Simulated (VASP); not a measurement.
A run of VASP 6.6.1 is set up as follows.

File INCAR:

```
ALGO = Normal
EDIFF = 1E-8
ENCUT = 600
GGA = CA
GGA_COMPAT = False
IBRION = 8
ISIF = 2
ISMEAR = -1
LASPH = True
LCHARG = False
LREAL = False
LWAVE = False
NBANDS = 15
NELM = 120
NSW = 1
PREC = Accurate
SIGMA = 0.15
```

Contents of KPOINTS:

```
k-points
0
Gamma
  12 12 12
```

The input POSCAR:

```
ZrC
1.0
    0.0000000000      2.3212772116      2.3212772116
    2.3212772116      0.0000000000      2.3212772116
    2.3212772116      2.3212772116      0.0000000000
Zr C
1 1
Direct
    0.5000000000      0.5000000000      0.5000000000
    0.0000000000      0.0000000000      0.0000000000
```

Potentials or basis: VASP PAW LDA potentials, release 64 (Zr_sv, C).

Command:

```console
$ cat potpaw_LDA.64/Zr_sv/POTCAR potpaw_LDA.64/C/POTCAR > POTCAR
$ mpirun -np 1 vasp_std > vasp.out
```

**Question.** Estimate the highest phonon frequency at Γ.

**Answer.** 450 cm⁻¹.

Phonon frequencies in cm⁻¹ (negative: imaginary):
| q point | frequencies |
| --- | --- |
| (0.000, 0.000, 0.000) | 0 0 0 450 450 450 |

Time and hardware: the LDA phonon run behind this needed 6.3 min of wall time on one MPI rank of Intel Xeon 8481C. The host was shared, so the time is rough.
